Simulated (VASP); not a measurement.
# Se: vibrations by perturbation theory with PBEsol

Crystal: Se.

```
Se
1.0
     3.65240    0.00000    0.00000
    -1.82620    3.16307    0.00000
     0.00000    0.00000    5.15458
Se
3
Direct
  0.28075 0.00000 0.33333
  0.00000 0.28075 0.66667
  0.71925 0.71925 0.00000
```

```
Program                : VASP 6.6.1
Task                   : vibrations by perturbation theory
Functional             : PBEsol
Potentials or basis    : VASP PAW PBE potentials, release 64 (Se)
Cutoff                 : 500 eV
k mesh                 : 6 × 6 × 6
Occupations            : gaussian, width 0.01 eV
Spin                   : no spin polarisation
Dipole correction      : no
Further INCAR settings : ALGO = Normal; EDIFF = 1e-08; NBANDS = 16; IBRION = 8; NSW = 1
```

```
Highest phonon frequency at Γ : 182 cm⁻¹
```

Phonon frequencies in cm⁻¹ (negative: imaginary):
```tsv
q point	frequencies
(0.000, 0.000, 0.000)	-2 -2 -2 58 132 132 159 182 182
```

It took 12 min on 1 thread of Intel Xeon 8481C (shared host), peak memory 0.33 GiB.

Caveat: the cell stands under pressure or tension, which shifts response properties.
